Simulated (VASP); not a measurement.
Write the native input for VASP 6.6.1 that does the following.

```
Task                   : single point
Functional             : LDA
Potentials or basis    : VASP PAW LDA potentials, release 64 (In_d, O)
Cutoff                 : 600 eV
k mesh                 : 6 × 6 × 6
Occupations            : gaussian, width 0.02 eV
Spin                   : no spin polarisation
Dipole correction      : no
Further INCAR settings : ALGO = Normal; EDIFF = 1e-06; NBANDS = 55
```

The structure of In2O3 lies in POSCAR:

```
In2O3
1.0
    2.7305052856      1.5764579617      4.7897999005
   -2.7305052856      1.5764579617      4.7897999005
    0.0000000000     -3.1529159233      4.7897999005
In O
4 6
Direct
    0.6423186428      0.6423186428      0.6423186428
    0.8576813572      0.8576813572      0.8576813572
    0.3576813572      0.3576813572      0.3576813572
    0.1423186428      0.1423186428      0.1423186428
    0.0455359225      0.7500000000      0.4544640775
    0.7500000000      0.4544640775      0.0455359225
    0.4544640775      0.0455359225      0.7500000000
    0.9544640775      0.2500000000      0.5455359225
    0.5455359225      0.9544640775      0.2500000000
    0.2500000000      0.5455359225      0.9544640775
```

One way to write it, as run:

INCAR

```
SYSTEM = In2O3
PREC = Accurate
ENCUT = 600
EDIFF = 1E-6
ISMEAR = 0
SIGMA = 0.02
LREAL = .FALSE.
LASPH = .TRUE.
NELM = 120
ALGO = Normal
ISIF = 2
LWAVE = .FALSE.
LCHARG = .FALSE.
GGA = CA
NBANDS = 55
GGA_COMPAT = .FALSE.
```

KPOINTS

```
Automatic mesh
0
G
  6 6 6
  0 0 0
```

Potentials or basis: VASP PAW LDA potentials, release 64 (In_d, O).

The run is started by

```console
$ cat potpaw_LDA.64/In_d/POTCAR potpaw_LDA.64/O/POTCAR > POTCAR
$ mpirun -np 1 vasp_std > vasp.out
```

It gave:

The pressure is 0.7 GPa and the largest force is 0.005 eV/Å. The band gap on the k mesh is 1.32 eV (least direct gap 1.35 eV).

Caveat: spin-orbit coupling is left out, which moves the levels of the heavy elements.

It took 9.1 min on 1 thread of Oxide Virtual Turin-like Processor (shared host), peak memory 0.33 GiB.
